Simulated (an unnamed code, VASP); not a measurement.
**One calculation of ZnSe, two programs**

Contents of INCAR:

```
SYSTEM = ZnSe
ALGO = Normal
EDIFF = 1E-6
ENCUT = 520
GGA = PS
GGA_COMPAT = .False.
ISIF = 2
ISMEAR = 0
LASPH = .True.
LCHARG = .False.
LORBIT = 11
LORBMOM = .True.
LREAL = .False.
LSORBIT = .True.
LWAVE = .False.
MAGMOM = 0 0 0 0 0 0
NBANDS = 30
NELM = 150
PREC = Accurate
SIGMA = 0.01
```

File KPOINTS:

```
k-points
0
Gamma
  8 8 8
  0 0 0
```

The input POSCAR:

```
ZnSe
1.0
    2.8306754850      2.8306754850      0.0000000000
   -2.8306754850      2.8306754850      0.0000000000
    0.0000000000      2.8306754850      2.8000429139
Zn Se
1 1
Direct
    0.0000000000      0.0000000000      0.0000000000
    0.7500000000      0.2500000000      0.5000000000
```

Input for the unnamed code:

```yaml
crystal:
  lattice:
    - [2.83067548495, 2.83067548495, 0.0]
    - [-2.83067548495, 2.83067548495, 0.0]
    - [0.0, 2.83067548495, 2.8000429139]
  atoms:
    - { symbol: Zn, position: [0.0, 0.0, 0.0] }
    - { symbol: Se, position: [0.75, 0.25, 0.5] }
kpoints:
  mp_grid: { grid: [8, 8, 8] }
scf:
  occupations: { method: fixed }
  convergence: { dr2_threshold: 1.0e-10 }
hamiltonian:
  xc: pbesol
  pseudopotentials: { kind: all_electron, lapw: { basis_error: 0.0005 } }
magnetization:
  noncollinear: true
  spin_orbit: true
output:
  forces: true
  stress: true
  eigenstates:
    kpoints:
      - [0.0, 0.0, 0.0]
      - [-0.5, -0.5, -0.5]
      - [-0.5, 0.5, 0.0]
      - [0.0, 0.0, -0.5]
      - [0.0, -0.5, -0.5]
      - [0.0, 0.5, 0.0]
      - [-0.5, 0.0, 0.0]
      - [-0.5, 0.0, -0.5]
  eigenvalues: true
```

Change from the starting cell: film at in-plane strain +0.005.

Alike in both runs: task single point; functional PBEsol; k mesh 8 × 8 × 8; non-collinear spin, spin-orbit coupling.

|  | VASP | unnamed code |
| --- | --- | --- |
| version | VASP 6.6.1 | unnamed code |
| potentials or method | VASP PAW PBE potentials, release 64 (Zn, Se), cutoff 520 eV | all-electron LAPW |
| occupations | gaussian, width 0.01 eV | fixed |

The unnamed code gave:

| Quantity | Value |
| --- | --- |
| pressure (GPa) | -0.2 |
| traceless stress, the component that is largest in VASP (GPa) | 0.26 |

Problem. Estimate VASP's values.

Solution. Pressure (GPa): 0.1; traceless stress, the component that is largest in VASP (GPa): 0.25.

VASP's potentials were made for PBE, not for PBEsol. The unnamed code ran all-electron here, and VASP with PAW potentials.

Run times:

- unnamed code: 94 s of wall time on 1 thread of an Intel Xeon 6975P-C (Granite Rapids), started by `dft run input.yaml --threads 1 --pin off --max-ram 3072MiB --backend cpu --events-out ev --progress --plain --runs-dir out`.

Each time is that of a single run on a host shared with other jobs, which can slow it. A run may also have computed things that aren't shown. The unnamed code was a development build.
